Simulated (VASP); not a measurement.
# TePt (C2/c) in VASP: single point with PBEsol

Aim: the single point of TePt with PBEsol.

Program: VASP 6.6.1. These are calculated values, not measurements. Logs are shortened: lines on timing, memory, paths and dates and some standing lists are left out, and cuts for length are marked.

## 1. The cell of the first run

Symmetry: C2/c, No. 15, monoclinic system. Conventional cell: a = 4.223 Å, b = 7.315 Å, c = 5.552 Å, α = 90.00°, β = 93.43°, γ = 90.00°. Within 3.6 Å of Te (site symmetry 2) lie 6 Pt at 2.75 to 2.87 Å and 2 Te at 3.59 Å. Pt (site symmetry -1) has 6 Te at 2.75 to 2.87 Å and 2 Pt at 2.78 Å within 3.6 Å.

## 2. Single point, PBEsol (shear of c along a, cell held: +6.0 %, then relaxed in part)

INCAR

```
SYSTEM = TePt
ALGO     = Normal         ! electronic algorithm
EDIFF    = 1E-7           ! SCF threshold, eV
ENCUT    = 520            ! plane-wave cutoff, eV
GGA      = PS             ! functional
ISIF     = 2              ! what is computed and relaxed
ISMEAR   = 0              ! smearing method
LASPH    = .True.         ! aspherical terms in the spheres
LCHARG   = .False.        ! write CHGCAR
LREAL    = .False.        ! projectors in reciprocal space
LWAVE    = .False.        ! write WAVECAR
NBANDS   = 24             ! bands
NELM     = 100            ! most SCF steps
PREC     = Accurate       ! precision mode
SIGMA    = 0.1            ! smearing width, eV
```

KPOINTS

```
k-points
0
Gamma
  12 12 10
  0 0 0
```

POSCAR

```
TePt
1.0
    4.2231471745      0.0000000000      0.0000000000
   -2.1115735872      3.6573527370      0.0000000000
    0.3324989556      0.0000000000      5.5416492602
Te Pt
2 2
Direct
    0.3323888567      0.6647777135      0.2500000000
    0.6676111433      0.3352222865      0.7500000000
    0.0000000000      0.0000000000      0.0000000000
    0.0000000000      0.0000000000      0.5000000000
```

Potentials or basis: VASP PAW PBE potentials, release 64 (Te, Pt).

Command:

```bash
$ cat potpaw_PBE.64/Te/POTCAR potpaw_PBE.64/Pt/POTCAR > POTCAR
$ mpirun -np 1 vasp_std > vasp.out
```

OUTCAR:

```text
SYSTEM = TePt
   EDIFF = 1E-7
   ENCUT = 520
   GGA = PS
   ISIF = 2
   ISMEAR = 0
   LASPH = .True.
   LREAL = .False.
   NELM = 100
   PREC = Accurate

 ion  position               nearest neighbor table
   1  0.332  0.665  0.250-   4 2.75   3 2.75   3 2.80   4 2.80   3 2.87   4 2.87   2 3.59   2 3.59

   2  0.668  0.335  0.750-   4 2.75   3 2.75   3 2.80   4 2.80   3 2.87   4 2.87   1 3.59   1 3.59

   3  0.000  0.000  0.000-   2 2.75   1 2.75   4 2.78   4 2.78   2 2.80   1 2.80   1 2.87   2 2.87

   4  0.000  0.000  0.500-   1 2.75   2 2.75   3 2.78   3 2.78   1 2.80   2 2.80   2 2.87   1 2.87

  LATTYP: Found a base centered monoclinic cell.
 ALAT       =     4.2231471745
 B/A-ratio  =     1.7320508076
 C/A-ratio  =     1.3145682682
 COS(beta)  =    -0.0598922907

  Lattice vectors:

 A1 = (  -2.1115735872,   3.6573527370,   0.0000000000)
 A2 = (  -2.1115735873,  -3.6573527370,   0.0000000000)
 A3 = (   0.3324989556,   0.0000000000,   5.5416492602)

Analysis of symmetry for initial positions (statically):
=====================================================================
 Subroutine PRICEL returns:
 Original cell was already a primitive cell.

 Routine SETGRP: Setting up the symmetry group for a
 base centered monoclinic supercell.

 Subroutine GETGRP returns: Found  4 space group operations
 (whereof  2 operations were pure point group operations)
 out of a pool of  4 trial point group operations.

The static configuration has the point symmetry S_2 .
 The point group associated with its full space group is C_2h.

Analysis of symmetry for dynamics (positions and initial velocities):
=====================================================================
 Subroutine PRICEL returns:
 Original cell was already a primitive cell.

 Routine SETGRP: Setting up the symmetry group for a
 base centered monoclinic supercell.

 Subroutine GETGRP returns: Found  4 space group operations
 (whereof  2 operations were pure point group operations)
 out of a pool of  4 trial point group operations.

The dynamic configuration has the point symmetry S_2 .
 The point group associated with its full space group is C_2h.

 Subroutine INISYM returns: Found  4 space group operations
 (whereof  2 operations are pure point group operations),
 and found     1 'primitive' translations

----------------------------------------------------------------------------------------
[... 90 lines left out ...]
   ICHARG =      2    charge: 1-file 2-atom 10-const
   ISPIN  =      1    spin polarized calculation?
   LNONCOLLINEAR =      F non collinear calculations
   LSORBIT =      F    spin-orbit coupling
   LASPH  =      T    aspherical Exc in radial PAW
   ENCUT  =  520.0 eV  38.22 Ry    6.18 a.u.   7.85  7.85 10.32*2*pi/ulx,y,z
   NELM   =    100;   NELMIN=  2; NELMDL= -5     # of ELM steps
   EDIFF  = 0.1E-06   stopping-criterion for ELM
   LREAL  =      F    real-space projection
   EDIFFG = 0.1E-05   stopping-criterion for IOM
   NSW    =      0    number of steps for IOM
   IBRION =     -1    ionic relax: 0-MD 1-quasi-New 2-CG
   NFREE  =      0    steps in history (QN), initial steepest desc. (CG)
   ISIF   =      2    stress and relaxation
   ISYM   =      2    0-nonsym 1-usesym 2-fastsym
   POTIM  = 0.5000    time-step for ionic-motion
   TEBEG  =    0.0;   TEEND  =   0.0 temperature during run
   PSTRESS=    0.0 pullay stress
   NELECT =      32.0000    total number of electrons
   NUPDOWN=      -1.0000    fix difference up-down
   EMIN   =  10.00;   EMAX   =-10.00  energy-range for DOS
   EFERMI =   0.00;   METHOD = LEGACY
   ISMEAR =     0;   SIGMA  =   0.10  broadening in eV -4-tet -1-fermi 0-gaus
   EFERMI_NEDOS =   21; number of points for ismear=-14 and -15
   IALGO  =     38    algorithm
   IMIX   =      4    mixing-type and parameters
     AMIX     =   0.40;   BMIX     =  1.00
     AMIX_MAG =   1.60;   BMIX_MAG =  1.00
  volume/ion in A,a.u.               =      21.40       144.40
  Fermi-wavevector in a.u.,A,eV,Ry     =   1.179354  2.228656 18.924010  1.390875
  Thomas-Fermi vector in A             =   2.315666
   LORBIT       =      0    0 simple, 1 ext, 2 COOP (PROOUT), +10 PAW based schemes
   GGA     = PS    functional components
   LHFCALC =     F    Hartree Fock is set to
   AEXX    =    0.0000 exact exchange contribution
   IVDW    =     0    specifies the selected vdW correction
   LEPSILON=     F    determine dielectric tensor
   LRPA    =     F    only Hartree local field effects (RPA)
 non-spin polarized calculation
 Gauss-broadening in eV      SIGMA  =   0.10
  energy-cutoff  :      520.00
  volume of cell :       85.59
 maximum number of plane-waves:      2325
   NGX = 15   NGY = 15   NGZ = 21

 number of electron      32.0000004 magnetization

 Free energy of the ion-electron system (eV)
  ---------------------------------------------------
  ext. energy  EPLUGINS =         0.00000000
  ---------------------------------------------------
  free energy    TOTEN  =       -21.83374842 eV

  energy without entropy =      -21.82307933  energy(sigma->0) =      -21.82841388

 E-fermi :   9.5010     XC(G=0): -11.3723

 val. band max:        9.4999996901   @ k =  -0.1667   0.3333   0.2000
 cond. band min:       9.5054875878   @ k =   0.0000   0.1667   0.1000
 fundamental gap:      0.0054878976
 Fermi energy:         9.5010358818

 k-point     1 :       0.0000    0.0000    0.0000
  band No.  band energies     occupation
      1      -4.6008      2.00000
      2      -1.8241      2.00000
      3       2.1979      2.00000
      4       3.3199      2.00000
      5       3.3679      2.00000
      6       3.9365      2.00000
[... 637 lines left out ...]
     23      16.8619      0.00000
     24      17.4295      0.00000

 [... further k-points ...]
[... 5 lines left out ...]
  --------------------------------------------------------------------------------------
  -------------------------------------------------------------------------------------
  Total        0.2294204     -0.0144414     -0.0904887     -0.0000000      0.0000000     -0.4627049
  in kB        4.2943809     -0.2703196     -1.6938028     -0.0000000      0.0000000     -8.6610914
  external PRESSURE =       0.7767528 kB  Pullay stress =       0.0000000 kB

 VOLUME and BASIS-vectors are now :
 -----------------------------------------------------------------------------
  energy-cutoff  :      520.00
  volume of cell :       85.59
      direct lattice vectors                 reciprocal lattice vectors
     4.223147175  0.000000000  0.000000000     0.236790232  0.136710904 -0.014207414
    -2.111573587  3.657352737  0.000000000     0.000000000  0.273421809  0.000000000
     0.332498956  0.000000000  5.541649260     0.000000000  0.000000000  0.180451695

 POSITION                                       TOTAL-FORCE (eV/Angst)
 -----------------------------------------------------------------------------------
      0.08312      2.43133      1.38541         0.000000      0.000099      0.000000
      2.36095      1.22603      4.15624        -0.000000     -0.000099     -0.000000
      0.00000      0.00000      0.00000        -0.000000      0.000000      0.000000
      0.16625      0.00000      2.77082        -0.000000      0.000000      0.000000
 -----------------------------------------------------------------------------------
    total drift:                               -0.000000     -0.000000     -0.000000

  FREE ENERGIE OF THE ION-ELECTRON SYSTEM (eV)
  ---------------------------------------------------
  free  energy   TOTEN  =       -21.8337484171 eV

  energy  without entropy=      -21.8230793344  energy(sigma->0) =      -21.82841388
```

It took 10 min on 1 thread of Intel Xeon Platinum 8488C (Sapphire Rapids), shared host; peak memory 0.77 GiB.

Results:

```yaml
Free_energy: -21.8337 eV
Pressure: 0.1 GPa
Band_gap_on_the_k_mesh: zero (band 16 reaches 10.20 eV, above the bottom of band 17 at 9.10 eV)
```

Stress tensor (GPa, compression positive):
```
 0.43  0.00 -0.87
 0.00 -0.03  0.00
-0.87  0.00 -0.17
```

Levels at points of the mesh, in eV from the Fermi level:
```
           k point  band 13  band 14  band 15  band 16  band 17  band 18  band 19  band 20
(0.00, 0.00, 0.00)    -1.69    -1.64     0.23     0.60     1.61     1.64     2.19     2.23
(0.50, 0.00, 0.00)    -2.58    -2.08    -1.91    -1.55     1.35     2.54     3.34     3.62
(0.00, 0.50, 0.00)    -2.59    -2.08    -1.92    -1.59     1.37     2.42     3.15     3.65
(0.00, 0.00, 0.50)    -2.59    -2.59     0.70     0.70     1.25     1.25     3.97     3.97
(0.50, 0.00, 0.50)    -2.94    -2.88    -0.51    -0.40     0.41     0.41     2.36     2.84
(0.00, 0.50, 0.50)    -2.88    -2.88    -0.47    -0.47     0.44     0.44     2.63     2.63
```

Caveat: the cell differs from its parent crystal (shear of c along a, cell held: +6.0 %, then relaxed in part); the PAW data sets were made with another functional, which shifts forces and pressure a little; spin-orbit coupling is left out, which moves the levels of the heavy elements.
